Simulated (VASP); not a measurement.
# Co3Si8Ni (Pm-3m) in VASP: notebook

Co3Si8Ni is run at these levels: PBE; tasks: single point.

Everything below comes from runs of VASP 6.6.1. Logs are shortened: lines on timing, memory, paths and dates and some standing lists are left out, and cuts for length are marked.

**1. The cell of the first run**

The structure is cubic, space group Pm-3m (No. 221). Conventional cell: a = 5.371 Å, b = 5.371 Å, c = 5.371 Å, α = 90.00°, β = 90.00°, γ = 90.00°. Within 3.1 Å of Co (site symmetry 4/mmm) lie 8 Si at 2.32 Å. Si (site symmetry 3m) has 3 Co at 2.32 Å and 1 Ni at 2.35 Å and 6 Si at 2.66 to 2.71 Å within 3.1 Å. Ni (site symmetry m-3m) has 8 Si at 2.35 Å within 3.1 Å.

**2. Single point, PBE**

Contents of INCAR:

```
SYSTEM = Co3Si8Ni
ALGO = Normal
EDIFF = 1E-6
ENCUT = 520
GGA = PE
ISIF = 2
ISMEAR = 0
LASPH = .TRUE.
LCHARG = .TRUE.
LELF = .TRUE.
LREAL = .FALSE.
LVHAR = .TRUE.
LWAVE = .FALSE.
NBANDS = 46
NELM = 100
PREC = Accurate
SIGMA = 0.1
```

Contents of KPOINTS:

```
k-points
0
G
  4 4 4
  0 0 0
```

Contents of POSCAR:

```
Co3Si8Ni
1.0
    5.3705819000      0.0000000000      0.0000000000
    0.0000000000      5.3705819000      0.0000000000
    0.0000000000      0.0000000000      5.3705819000
Co Si Ni
3 8 1
Direct
    0.5000000000      0.0000000000      0.5000000000
    0.5000000000      0.5000000000      0.0000000000
    0.0000000000      0.5000000000      0.5000000000
    0.7478570000      0.2521430000      0.7478570000
    0.2521430000      0.2521430000      0.2521430000
    0.7478570000      0.7478570000      0.2521430000
    0.2521430000      0.7478570000      0.7478570000
    0.2521430000      0.7478570000      0.2521430000
    0.7478570000      0.7478570000      0.7478570000
    0.2521430000      0.2521430000      0.7478570000
    0.7478570000      0.2521430000      0.2521430000
    0.0000000000      0.0000000000      0.0000000000
```

Potentials or basis: VASP PAW PBE potentials, release 64 (Co, Si, Ni).

Run with:

```console
cat potpaw_PBE.64/Co/POTCAR potpaw_PBE.64/Si/POTCAR potpaw_PBE.64/Ni/POTCAR > POTCAR
mpirun -np 1 vasp_std > vasp.out
```

OUTCAR:

```text
SYSTEM = Co3Si8Ni
   EDIFF = 1E-6
   ENCUT = 520
   GGA = PE
   ISIF = 2
   ISMEAR = 0
   LASPH = .TRUE.
   LREAL = .FALSE.
   NELM = 100
   PREC = Accurate

 ion  position               nearest neighbor table
   1  0.500  0.000  0.500-   4 2.32   5 2.32   6 2.32   7 2.32   8 2.32   9 2.32  10 2.32  11 2.32

   2  0.500  0.500  0.000-   4 2.32   5 2.32   6 2.32   7 2.32   8 2.32   9 2.32  10 2.32  11 2.32

   3  0.000  0.500  0.500-   4 2.32   5 2.32   6 2.32   7 2.32   8 2.32   9 2.32  10 2.32  11 2.32
[... 4 lines left out ...]
                             8 2.71  11 2.71
   6  0.748  0.748  0.252-   1 2.32   2 2.32   3 2.32  12 2.35   9 2.66  11 2.66   8 2.66  11 2.71
                             8 2.71   9 2.71
   7  0.252  0.748  0.748-   1 2.32   2 2.32   3 2.32  12 2.35   9 2.66  10 2.66   8 2.66   8 2.71
                            10 2.71   9 2.71
   8  0.252  0.748  0.252-   1 2.32   2 2.32   3 2.32  12 2.35   6 2.66   7 2.66   5 2.66   5 2.71
                             7 2.71   6 2.71
   9  0.748  0.748  0.748-   1 2.32   2 2.32   3 2.32  12 2.35   6 2.66   7 2.66   4 2.66   4 2.71
                             6 2.71   7 2.71
  10  0.252  0.252  0.748-   1 2.32   2 2.32   3 2.32  12 2.35   5 2.66   7 2.66   4 2.66   5 2.71
                             7 2.71   4 2.71
  11  0.748  0.252  0.252-   1 2.32   2 2.32   3 2.32  12 2.35   5 2.66   6 2.66   4 2.66   5 2.71
                             4 2.71   6 2.71
  12  0.000  0.000  0.000-   4 2.35   5 2.35   6 2.35   7 2.35   8 2.35   9 2.35  10 2.35  11 2.35

  LATTYP: Found a simple cubic cell.
 ALAT       =     5.3705819000

  Lattice vectors:

 A1 = (   5.3705819000,   0.0000000000,   0.0000000000)
 A2 = (   0.0000000000,   5.3705819000,   0.0000000000)
 A3 = (   0.0000000000,   0.0000000000,   5.3705819000)

Analysis of symmetry for initial positions (statically):
=====================================================================
 Subroutine PRICEL returns:
 Original cell was already a primitive cell.

 Routine SETGRP: Setting up the symmetry group for a
 simple cubic supercell.

 Subroutine GETGRP returns: Found 48 space group operations
 (whereof 48 operations were pure point group operations)
 out of a pool of 48 trial point group operations.

The static configuration has the point symmetry O_h .

Analysis of symmetry for dynamics (positions and initial velocities):
=====================================================================
 Subroutine PRICEL returns:
 Original cell was already a primitive cell.

 Routine SETGRP: Setting up the symmetry group for a
 simple cubic supercell.

 Subroutine GETGRP returns: Found 48 space group operations
 (whereof 48 operations were pure point group operations)
[... 123 lines left out ...]
   EFERMI_NEDOS =   21; number of points for ismear=-14 and -15
   IALGO  =     38    algorithm
   IMIX   =      4    mixing-type and parameters
     AMIX     =   0.40;   BMIX     =  1.00
     AMIX_MAG =   1.60;   BMIX_MAG =  1.00
  volume/ion in A,a.u.               =      12.91        87.11
  Fermi-wavevector in a.u.,A,eV,Ry     =   1.250268  2.362664 21.268227  1.563171
  Thomas-Fermi vector in A             =   2.384270
   LORBIT       =      0    0 simple, 1 ext, 2 COOP (PROOUT), +10 PAW based schemes
   GGA     = PE    functional components
   LHFCALC =     F    Hartree Fock is set to
   AEXX    =    0.0000 exact exchange contribution
   IVDW    =     0    specifies the selected vdW correction
   LEPSILON=     F    determine dielectric tensor
   LRPA    =     F    only Hartree local field effects (RPA)
 non-spin polarized calculation
 Gauss-broadening in eV      SIGMA  =   0.10
  energy-cutoff  :      520.00
  volume of cell :      154.90
 maximum number of plane-waves:      4224
 NGX is ok and might be reduce to    40
   NGX = 19   NGY = 19   NGZ = 19

 number of electron      68.9999969 magnetization

 Free energy of the ion-electron system (eV)
  ---------------------------------------------------
  ext. energy  EPLUGINS =         0.00000000
  ---------------------------------------------------
  free energy    TOTEN  =       -75.45524877 eV

  energy without entropy =      -75.42710531  energy(sigma->0) =      -75.44117704

 E-fermi :  10.0351     XC(G=0): -11.7015

 val. band max:       10.0288173594   @ k =   0.2500   0.2500   0.0000
 cond. band min:      10.0552791338   @ k =   0.5000   0.2500   0.2500
 fundamental gap:      0.0264617744
 Fermi energy:        10.0350744117

 k-point     1 :       0.0000    0.0000    0.0000
  band No.  band energies     occupation
      1      -3.1334      2.00000
      2       0.9132      2.00000
      3       0.9132      2.00000
      4       0.9132      2.00000
      5       2.6463      2.00000
      6       2.8282      2.00000
[... 479 lines left out ...]
     45      13.0936      0.00000
     46      13.3103      0.00000

------------------------ aborting loop because EDIFF is reached ----------------------------------------

  FORCE on cell =-STRESS in cart. coord.  units (eV):
  Direction    XX          YY          ZZ          XY          YZ          ZX
  --------------------------------------------------------------------------------------
  -------------------------------------------------------------------------------------
  Total       -0.1385128     -0.1385128     -0.1385128      0.0000000      0.0000000      0.0000000
  in kB       -1.4326381     -1.4326381     -1.4326381      0.0000000      0.0000000      0.0000000
  external PRESSURE =      -1.4326381 kB  Pullay stress =       0.0000000 kB

 VOLUME and BASIS-vectors are now :
 -----------------------------------------------------------------------------
  energy-cutoff  :      520.00
  volume of cell :      154.90
      direct lattice vectors                 reciprocal lattice vectors
     5.370581900  0.000000000  0.000000000     0.186199562  0.000000000  0.000000000
     0.000000000  5.370581900  0.000000000     0.000000000  0.186199562  0.000000000
     0.000000000  0.000000000  5.370581900     0.000000000  0.000000000  0.186199562

 POSITION                                       TOTAL-FORCE (eV/Angst)
 -----------------------------------------------------------------------------------
      2.68529      0.00000      2.68529         0.000000      0.000000      0.000000
      2.68529      2.68529      0.00000         0.000000      0.000000      0.000000
      0.00000      2.68529      2.68529         0.000000      0.000000      0.000000
      4.01643      1.35415      4.01643         0.031673     -0.031673      0.031673
      1.35415      1.35415      1.35415        -0.031673     -0.031673     -0.031673
      4.01643      4.01643      1.35415         0.031673      0.031673     -0.031673
      1.35415      4.01643      4.01643        -0.031673      0.031673      0.031673
      1.35415      4.01643      1.35415        -0.031673      0.031673     -0.031673
      4.01643      4.01643      4.01643         0.031673      0.031673      0.031673
      1.35415      1.35415      4.01643        -0.031673     -0.031673      0.031673
      4.01643      1.35415      1.35415         0.031673     -0.031673     -0.031673
      0.00000      0.00000      0.00000         0.000000      0.000000      0.000000
 -----------------------------------------------------------------------------------
    total drift:                               -0.000000      0.000000     -0.000000

  FREE ENERGIE OF THE ION-ELECTRON SYSTEM (eV)
  ---------------------------------------------------
  free  energy   TOTEN  =       -75.4552487665 eV

  energy  without entropy=      -75.4271053117  energy(sigma->0) =      -75.44117704
```

OSZICAR:

```text
N       E                     dE             d eps       ncg     rms          rms(c)
DAV:   1     0.466636170904E+03    0.46664E+03   -0.27849E+04   920   0.152E+03
DAV:   2    -0.356131617493E+02   -0.50225E+03   -0.48068E+03   920   0.357E+02
DAV:   3    -0.798588052045E+02   -0.44246E+02   -0.41876E+02  1052   0.120E+02
DAV:   4    -0.819306051591E+02   -0.20718E+01   -0.20475E+01  1186   0.244E+01
DAV:   5    -0.820061219379E+02   -0.75517E-01   -0.75437E-01  1258   0.458E+00    0.298E+01
DAV:   6    -0.952510231489E+02   -0.13245E+02   -0.17291E+02  1180   0.171E+02    0.444E+01
DAV:   7    -0.756398074266E+02    0.19611E+02   -0.65220E+01  1202   0.122E+02    0.108E+01
DAV:   8    -0.766242609528E+02   -0.98445E+00   -0.15365E+01  1360   0.613E+01    0.128E+01
DAV:   9    -0.757523034698E+02    0.87196E+00   -0.79603E+00  1424   0.454E+01    0.580E+00
DAV:  10    -0.754611299004E+02    0.29117E+00   -0.10062E+00  1320   0.128E+01    0.216E+00
DAV:  11    -0.754599837145E+02    0.11462E-02   -0.14180E-01  1280   0.274E+00    0.807E-01
DAV:  12    -0.754556913312E+02    0.42924E-02   -0.16861E-02  1210   0.137E+00    0.408E-01
DAV:  13    -0.754554140992E+02    0.27723E-03   -0.35002E-03  1140   0.560E-01    0.202E-01
DAV:  14    -0.754552445194E+02    0.16958E-03   -0.15011E-03  1310   0.399E-01    0.541E-02
DAV:  15    -0.754552444804E+02    0.39008E-07   -0.17603E-04  1266   0.158E-01    0.210E-02
DAV:  16    -0.754552509871E+02   -0.65067E-05   -0.30098E-05  1352   0.661E-02    0.175E-02
DAV:  17    -0.754552485080E+02    0.24791E-05   -0.19257E-05  1172   0.643E-02    0.444E-03
DAV:  18    -0.754552487665E+02   -0.25852E-06   -0.10314E-06   630   0.818E-03
   1 F= -.75455249E+02 E0= -.75441177E+02  d E =-.281435E-01
```

stdout:

```text
POSCAR found type information on POSCAR CoSiNi
 POSCAR found :  3 types and      12 ions
 scaLAPACK will be used
 LDA part: xc-table for (Slater+PW92), standard interpolation
 POSCAR, INCAR and KPOINTS ok, starting setup
 FFT: planning ... GRIDC
 FFT: planning ... GRID_SOFT
 FFT: planning ... GRID
 WAVECAR not read
 entering main loop
```

Wall time 3.5 min (1 thread of AMD EPYC 7R13, shared host); peak memory 0.24 GiB.

What came out:

```yaml
Free_energy: -75.4552 eV
Pressure: -0.1 GPa
Largest_force: 0.055 eV/Å
Band_gap_on_the_k_mesh: zero (an odd number of electrons rules out a gap without spin polarisation)
```

Forces on the atoms (eV/Å):
```
Co   0.000  0.000  0.000
Co   0.000  0.000  0.000
Co   0.000  0.000  0.000
Si   0.032 -0.032  0.032
Si  -0.032 -0.032 -0.032
Si   0.032  0.032 -0.032
Si  -0.032  0.032  0.032
Si  -0.032  0.032 -0.032
Si   0.032  0.032  0.032
Si  -0.032 -0.032  0.032
Si   0.032 -0.032 -0.032
Ni   0.000  0.000  0.000
```

Caveat: the run has no spin polarisation. Spin polarisation is off, so any magnetic state and its effect on volume and gap are missing.

**3. Single point, PBE**

Contents of INCAR:

```
SYSTEM = Co3Si8Ni
PREC = Accurate
ENCUT = 520
EDIFF = 1E-6
ISMEAR = 0
SIGMA = 0.2
LREAL = .False.
LASPH = .True.
NELM = 100
ALGO = Normal
ISIF = 2
LWAVE = .False.
LCHARG = .False.
GGA = PE
NBANDS = 46
```

Contents of KPOINTS:

```
regular mesh
0
Gamma
  4 4 4
  0 0 0
```

POSCAR is that of step 2.

Potentials or basis: VASP PAW PBE potentials, release 64 (Co, Si, Ni).

Run with:

```console
cat potpaw_PBE.64/Co/POTCAR potpaw_PBE.64/Si/POTCAR potpaw_PBE.64/Ni/POTCAR > POTCAR
mpirun -np 1 vasp_std > vasp.out
```

Wall time 3.2 min (1 thread of AMD EPYC 7R13, shared host); peak memory 0.24 GiB.

Results (log left out):

```yaml
Free_energy: -75.4933 eV
Pressure: -0.1 GPa
Largest_force: 0.030 eV/Å
Band_gap_on_the_k_mesh: zero (an odd number of electrons rules out a gap without spin polarisation)
```

Forces on the atoms (eV/Å):
```
Co   0.000  0.000  0.000
Co   0.000  0.000  0.000
Co   0.000  0.000  0.000
Si   0.018 -0.018  0.018
Si  -0.018 -0.018 -0.018
Si   0.018  0.018 -0.018
Si  -0.018  0.018  0.018
Si  -0.018  0.018 -0.018
Si   0.018  0.018  0.018
Si  -0.018 -0.018  0.018
Si   0.018 -0.018 -0.018
Ni   0.000  0.000  0.000
```

Levels at points of the mesh, in eV from the Fermi level:
```csv
k point,band 30,band 31,band 32,band 33,band 34,band 35,band 36,band 37,band 38,band 39
"(0.00, 0.00, 0.00)",-1.99,-1.66,-1.66,-1.43,0.59,1.15,1.15,1.15,2.62,2.67
"(0.50, 0.00, 0.00)",-0.83,-0.73,-0.73,-0.55,-0.44,-0.44,-0.42,0.85,1.23,2.97
"(0.50, 0.50, 0.00)",-1.57,-1.24,-1.20,-0.26,0.09,0.13,0.13,1.98,2.16,2.40
"(0.50, 0.50, 0.50)",-0.69,-0.67,-0.67,-0.67,-0.48,-0.48,-0.48,2.38,2.65,2.65
```

Caveat: the run has no spin polarisation. Spin polarisation is off, so any magnetic state and its effect on volume and gap are missing.
